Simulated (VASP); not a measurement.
# InPt3 (P1) in VASP: further runs

Runs on InPt3. Level: LDA. Tasks: single point.

All numbers are computed with VASP 6.6.1; they aren't measurements. Logs are shortened: lines on timing, memory, paths and dates and some standing lists are left out, and cuts for length are marked.

## 1. The cell of the first run

The typed cell holds 4 atoms: a = 3.988 Å, b = 3.988 Å, c = 3.988 Å, α = 90.00°, β = 90.00°, γ = 90.00°.

## 2. Single point, LDA

INCAR reads:

```
  PREC = Accurate
  ENCUT = 500
  EDIFF = 1E-6
  ISMEAR = -1
  SIGMA = 0.05
  LREAL = False
  LASPH = True
  NELM = 120
  ALGO = Normal
  ISIF = 2
  LWAVE = False
  LCHARG = False
  NBANDS = 30
  GGA_COMPAT = False
```

KPOINTS reads:

```
Automatic mesh
0
Gamma
  4 4 4
```

POSCAR reads:

```
InPt3
1.0
    3.9880000000      0.0000000000      0.0000000000
    0.0000000000      3.9880000000      0.0000000000
    0.0000000000      0.0000000000      3.9880000000
In Pt
1 3
Direct
    0.9912900000      0.0044800000      0.9929920361
    0.5016600000      0.5003300000      0.0050800000
    0.9969900000      0.4990700000      0.4946700000
    0.5004700000      0.9906800000      0.5021500000
```

Potentials or basis: VASP PAW LDA potentials, release 64 (In_d, Pt).

Launch:

```bash
cat potpaw_LDA.64/In_d/POTCAR potpaw_LDA.64/Pt/POTCAR > POTCAR
mpirun -np 1 vasp_std > vasp.out
```

OUTCAR:

```text
PREC = Accurate
   ENCUT = 500
   EDIFF = 1E-6
   ISMEAR = -1
   LREAL = False
   LASPH = True
   NELM = 120
   ISIF = 2

 ion  position               nearest neighbor table
   1  0.991  0.004  0.993-   4 2.77   2 2.78   3 2.80   2 2.80   3 2.81   4 2.82   4 2.82   3 2.83
                             2 2.84   3 2.84   2 2.86   4 2.87
   2  0.502  0.500  0.005-   3 2.78   1 2.78   4 2.78   4 2.80   1 2.80   3 2.80   3 2.84   1 2.84
                             4 2.84   4 2.86   1 2.86   3 2.86
   3  0.997  0.499  0.495-   2 2.78   4 2.79   1 2.80   2 2.80   4 2.81   1 2.81   1 2.83   4 2.83
                             2 2.84   1 2.84   4 2.85   2 2.86
   4  0.500  0.991  0.502-   1 2.77   2 2.78   3 2.79   2 2.80   3 2.81   1 2.82   1 2.82   3 2.83
                             2 2.84   3 2.85   2 2.86   1 2.87

  LATTYP: Found a simple cubic cell.
 ALAT       =     3.9880000000

  Lattice vectors:

 A1 = (   3.9880000000,   0.0000000000,   0.0000000000)
 A2 = (   0.0000000000,   3.9880000000,   0.0000000000)
 A3 = (   0.0000000000,   0.0000000000,   3.9880000000)

Analysis of symmetry for initial positions (statically):
=====================================================================
 Subroutine PRICEL returns:
 Original cell was already a primitive cell.

 Routine SETGRP: Setting up the symmetry group for a
 simple cubic supercell.

 Subroutine GETGRP returns: Found  1 space group operations
 (whereof  1 operations were pure point group operations)
 out of a pool of 48 trial point group operations.

The static configuration has the point symmetry C_1 .

Analysis of symmetry for dynamics (positions and initial velocities):
=====================================================================
 Subroutine PRICEL returns:
 Original cell was already a primitive cell.

 Routine SETGRP: Setting up the symmetry group for a
 simple cubic supercell.

 Subroutine GETGRP returns: Found  1 space group operations
 (whereof  1 operations were pure point group operations)
 out of a pool of 48 trial point group operations.

The dynamic configuration has the point symmetry C_1 .

 Subroutine INISYM returns: Found  1 space group operations
 (whereof  1 operations are pure point group operations),
 and found     1 'primitive' translations

----------------------------------------------------------------------------------------

                                     Primitive cell

  volume of cell :      63.4257

  direct lattice vectors                    reciprocal lattice vectors
     3.988000000  0.000000000  0.000000000     0.250752257  0.000000000  0.000000000
[... 94 lines left out ...]
   IBRION =     -1    ionic relax: 0-MD 1-quasi-New 2-CG
   NFREE  =      0    steps in history (QN), initial steepest desc. (CG)
   ISIF   =      2    stress and relaxation
   ISYM   =      2    0-nonsym 1-usesym 2-fastsym
   POTIM  = 0.5000    time-step for ionic-motion
   TEBEG  =    0.0;   TEEND  =   0.0 temperature during run
   PSTRESS=    0.0 pullay stress
   NELECT =      43.0000    total number of electrons
   NUPDOWN=      -1.0000    fix difference up-down
   EMIN   =  10.00;   EMAX   =-10.00  energy-range for DOS
   EFERMI =   0.00;   METHOD = LEGACY
   ISMEAR =    -1;   SIGMA  =   0.05  broadening in eV -4-tet -1-fermi 0-gaus
   EFERMI_NEDOS =   21; number of points for ismear=-14 and -15
   IALGO  =     38    algorithm
   IMIX   =      4    mixing-type and parameters
     AMIX     =   0.40;   BMIX     =  1.00
     AMIX_MAG =   1.60;   BMIX_MAG =  1.00
  volume/ion in A,a.u.               =      15.86       107.00
  Fermi-wavevector in a.u.,A,eV,Ry     =   1.438166  2.717741 28.141241  2.068323
  Thomas-Fermi vector in A             =   2.557163
   LORBIT       =      0    0 simple, 1 ext, 2 COOP (PROOUT), +10 PAW based schemes
   GGA     = CA    functional components
   LHFCALC =     F    Hartree Fock is set to
   AEXX    =    0.0000 exact exchange contribution
   IVDW    =     0    specifies the selected vdW correction
   LEPSILON=     F    determine dielectric tensor
   LRPA    =     F    only Hartree local field effects (RPA)
 non-spin polarized calculation
  energy-cutoff  :      500.00
  volume of cell :       63.43
 maximum number of plane-waves:      1640
 NGX is ok and might be reduce to    30
   NGX = 15   NGY = 15   NGZ = 15

 number of electron      42.9999994 magnetization

 Free energy of the ion-electron system (eV)
  ---------------------------------------------------
  ext. energy  EPLUGINS =         0.00000000
  ---------------------------------------------------
  free energy    TOTEN  =       -27.37216460 eV

  energy without entropy =      -27.35929789  energy(sigma->0) =      -27.36573124

 E-fermi :  10.9771     XC(G=0): -13.3183

 val. band max:       10.8598155869   @ k =   0.5000  -0.2500   0.2500
 cond. band min:      11.0145842916   @ k =   0.0000   0.0000   0.0000
 fundamental gap:      0.1547687046
 Fermi energy:        10.9771385243

 k-point     1 :       0.0000    0.0000    0.0000
  band No.  band energies     occupation
      1      -3.3299      2.00000
      2      -3.3297      2.00000
      3      -3.2680      2.00000
      4      -3.2676      2.00000
      5      -3.2670      2.00000
      6       0.3857      2.00000
[... 781 lines left out ...]
     29      21.8232      0.00000
     30      21.9644      0.00000

 [... further k-points ...]

------------------------ aborting loop because EDIFF is reached ----------------------------------------

  FORCE on cell =-STRESS in cart. coord.  units (eV):
  Direction    XX          YY          ZZ          XY          YZ          ZX
  --------------------------------------------------------------------------------------
  -------------------------------------------------------------------------------------
  Total       -1.3730614     -1.4029516     -1.3643319     -0.0299468      0.0168634      0.0620696
  in kB      -34.6844722    -35.4395198    -34.4639600     -0.7564778      0.4259810      1.5679215
  external PRESSURE =     -34.8626507 kB  Pullay stress =       0.0000000 kB

 VOLUME and BASIS-vectors are now :
 -----------------------------------------------------------------------------
  energy-cutoff  :      500.00
  volume of cell :       63.43
      direct lattice vectors                 reciprocal lattice vectors
     3.988000000  0.000000000  0.000000000     0.250752257  0.000000000  0.000000000
     0.000000000  3.988000000  0.000000000     0.000000000  0.250752257  0.000000000
     0.000000000  0.000000000  3.988000000     0.000000000  0.000000000  0.250752257

 POSITION                                       TOTAL-FORCE (eV/Angst)
 -----------------------------------------------------------------------------------
      3.95326      0.01787      3.96005         0.327321     -0.086555      0.122369
      2.00062      1.99532      0.02026        -0.304440     -0.152823     -0.244231
      3.97600      1.99029      1.97274         0.237108     -0.106456      0.203245
      1.99587      3.95083      2.00257        -0.259989      0.345835     -0.081383
 -----------------------------------------------------------------------------------
    total drift:                                0.000027     -0.000558      0.000259

  FREE ENERGIE OF THE ION-ELECTRON SYSTEM (eV)
  ---------------------------------------------------
  free  energy   TOTEN  =       -27.3721646003 eV

  energy  without entropy=      -27.3592978857  energy(sigma->0) =      -27.36573124
```

OSZICAR:

```text
N       E                     dE             d eps       ncg     rms          rms(c)
DAV:   1     0.374419955137E+03    0.37442E+03   -0.19488E+04  2212   0.169E+03
DAV:   2     0.521739863353E+01   -0.36920E+03   -0.34641E+03  2326   0.441E+02
DAV:   3    -0.276555428786E+02   -0.32873E+02   -0.31685E+02  2390   0.120E+02
DAV:   4    -0.286115320497E+02   -0.95599E+00   -0.95340E+00  2520   0.195E+01
DAV:   5    -0.286509326576E+02   -0.39401E-01   -0.39396E-01  3092   0.420E+00    0.187E+01
DAV:   6    -0.275183681851E+02    0.11326E+01   -0.28829E+00  2382   0.112E+01    0.909E+00
DAV:   7    -0.273946361906E+02    0.12373E+00   -0.13839E-01  3026   0.547E+00    0.409E+00
DAV:   8    -0.273735373618E+02    0.21099E-01   -0.31088E-02  3180   0.154E+00    0.454E-01
DAV:   9    -0.273721784587E+02    0.13589E-02   -0.55626E-03  2966   0.103E+00    0.171E-01
DAV:  10    -0.273721720209E+02    0.64378E-05   -0.21334E-04  2542   0.129E-01    0.597E-02
DAV:  11    -0.273721651342E+02    0.68867E-05   -0.38349E-05  2594   0.652E-02    0.350E-02
DAV:  12    -0.273721646003E+02    0.53396E-06   -0.33519E-06  2262   0.166E-02
   1 F= -.27372165E+02 E0= -.27365731E+02  d E =-.128667E-01
```

Run time: 64 s. Hardware: 1 thread of Intel Xeon (Emerald Rapids), shared host; peak memory 0.18 GiB.

Results:

```yaml
Free_energy: -27.3722 eV
Pressure: -3.5 GPa
Largest_force: 0.440 eV/Å
Band_gap_on_the_k_mesh: zero (an odd number of electrons rules out a gap without spin polarisation)
```

Forces on the atoms (eV/Å):
```
In   0.327 -0.087  0.122
Pt  -0.304 -0.153 -0.244
Pt   0.237 -0.106  0.203
Pt  -0.260  0.346 -0.081
```

Levels at points of the mesh, in eV from the Fermi level:
```tsv
k point	band 18	band 19	band 20	band 21	band 22	band 23	band 24	band 25	band 26	band 27
(0.00, 0.00, 0.00)	0.04	0.33	0.35	0.36	0.55	0.55	0.56	5.66	7.13	7.13
(0.50, 0.00, 0.00)	-2.00	-1.93	-1.86	-0.68	0.56	4.03	5.78	5.80	6.37	6.40
(0.00, 0.50, 0.00)	-1.99	-1.99	-1.86	-0.68	0.56	4.04	5.81	5.82	6.39	6.39
(0.00, 0.00, 0.50)	-2.00	-1.96	-1.85	-0.68	0.56	4.03	5.81	5.82	6.37	6.39
(0.50, 0.50, 0.00)	-2.30	-1.73	-1.57	-1.50	-0.49	1.55	1.56	7.21	9.04	9.05
(0.00, 0.50, 0.50)	-2.30	-1.72	-1.57	-1.51	-0.50	1.55	1.56	7.19	9.02	9.04
(0.50, 0.00, 0.50)	-2.29	-1.72	-1.57	-1.50	-0.49	1.55	1.56	7.21	9.04	9.05
(0.50, 0.50, 0.50)	-1.94	-1.47	-1.47	-0.26	0.11	0.12	0.12	3.17	4.34	4.34
```

Caveat: the k points lie up to 0.39 Å⁻¹ apart, too coarse for converged energies and pressures of a metal; spin-orbit coupling is left out, which moves the levels of the heavy elements.

## 3. Single point, LDA

INCAR reads:

```
SYSTEM = InPt3
  PREC = Accurate
  ENCUT = 500
  EDIFF = 1E-6
  ISMEAR = -1
  SIGMA = 0.05
  LREAL = .FALSE.
  LASPH = .TRUE.
  NELM = 120
  ALGO = Normal
  ISIF = 2
  LWAVE = .FALSE.
  LCHARG = .FALSE.
  GGA = CA
  NBANDS = 30
  GGA_COMPAT = .FALSE.
```

KPOINTS reads:

```
regular mesh
0
G
  4 4 4
  0 0 0
```

Edit POSCAR of step 2 so:

```diff
@@ -8,3 +8,3 @@
 Direct
-    0.9912900000      0.0044800000      0.9929920361
+    0.9912900000      0.0044800000      0.9889800000
     0.5016600000      0.5003300000      0.0050800000
```

Potentials or basis: VASP PAW LDA potentials, release 64 (In_d, Pt).

Launch:

```bash
cat potpaw_LDA.64/In_d/POTCAR potpaw_LDA.64/Pt/POTCAR > POTCAR
mpirun -np 1 vasp_std > vasp.out
```

It took 59 s on 1 thread of Intel Xeon 8481C, shared host; peak memory 0.19 GiB.

It converged, with:

| Quantity | Value |
| --- | --- |
| Free energy | -27.3692 eV |
| Pressure | -3.4 GPa |
| Largest force | 0.461 eV/Å |
| Band gap on the k mesh | zero (an odd number of electrons rules out a gap without spin polarisation) |

Forces in eV/Å, atoms in the order of the input:
```
In   0.329 -0.086  0.246
Pt  -0.304 -0.153 -0.218
Pt   0.237 -0.106  0.129
Pt  -0.262  0.346 -0.157
```

Stress tensor (GPa, compression positive):
```
-3.42 -0.08  0.19
-0.08 -3.53  0.02
 0.19  0.02 -3.39
```

Levels at points of the mesh, in eV from the Fermi level:
```csv
k point,band 20,band 21,band 22,band 23,band 24,band 25
"(0.00, 0.00, 0.00)",0.35,0.37,0.55,0.55,0.56,5.66
"(0.50, 0.00, 0.00)",-1.86,-0.68,0.56,4.02,5.78,5.81
"(0.00, 0.50, 0.00)",-1.86,-0.68,0.56,4.03,5.81,5.83
"(0.00, 0.00, 0.50)",-1.85,-0.68,0.56,4.03,5.81,5.83
"(0.50, 0.50, 0.00)",-1.57,-1.50,-0.49,1.55,1.56,7.20
"(0.00, 0.50, 0.50)",-1.57,-1.51,-0.50,1.55,1.56,7.19
"(0.50, 0.00, 0.50)",-1.56,-1.50,-0.49,1.55,1.56,7.21
"(0.50, 0.50, 0.50)",-1.46,-0.26,0.11,0.12,0.12,3.17
```

Caveat: the k points lie up to 0.39 Å⁻¹ apart, too coarse for converged energies and pressures of a metal; spin-orbit coupling is left out, which moves the levels of the heavy elements.

The gap in the log of VASP goes by the Fermi energy; the results here count the filled bands.